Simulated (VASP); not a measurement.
Input of a VASP 6.6.1 run:

INCAR

```
ALGO = Fast
EDIFF = 1E-6
EDIFFG = -0.04
ENCUT = 600
GGA = PE
IBRION = 2
ISIF = 3
ISMEAR = 0
LASPH = True
LCHARG = False
LREAL = False
LWAVE = False
NELM = 100
NSW = 90
PREC = Accurate
SIGMA = 0.1
```

The input KPOINTS:

```
k-points
0
Gamma
  4 4 4
```

Contents of POSCAR:

```
CdAu2S2
1.0
    4.3424059700      0.0000000000      0.0000000000
    0.0000000000      4.3424059700      0.0000000000
    0.0000000000      0.0000000000      5.8349476500
Cd S Au
1 2 2
Direct
    0.0000000000      0.0000000000      0.0000000000
    0.5000000000      0.0000000000      0.5000000000
    0.0000000000      0.5000000000      0.5000000000
    0.5000000000      0.5000000000      0.7053193400
    0.5000000000      0.5000000000      0.2946806600
```

Potentials or basis: VASP PAW PBE potentials, release 64 (Cd, S, Au).

Launch:

```console
$ cat potpaw_PBE.64/Cd/POTCAR potpaw_PBE.64/S/POTCAR potpaw_PBE.64/Au/POTCAR > POTCAR
$ mpirun -np 1 vasp_std > vasp.out
```

Question: Estimate the relaxed volume.

Answer: 19.59 Å³/atom.

Question: Predict the space group after relaxing (to 0.1 Å).

Answer: P4/mmm (No. 123).

Forces in eV/Å, atoms in the order of the input:
```
Cd   0.000  0.000  0.000
S    0.000  0.000  0.000
S    0.000  0.000  0.000
Au   0.000  0.000 -0.002
Au   0.000  0.000  0.002
```

Caveat: the k points lie up to 0.44 Å⁻¹ apart in the final cell, too coarse for converged energies and pressures of a metal; a cell axis changed by over 15 % at a fixed basis, so the end point is rough.

The PBE cell relaxation behind this (5 atoms in its input) took 9.9 min of wall time on one MPI rank of Intel Xeon Platinum 8559C (Emerald Rapids). The host was shared, so the time is rough.
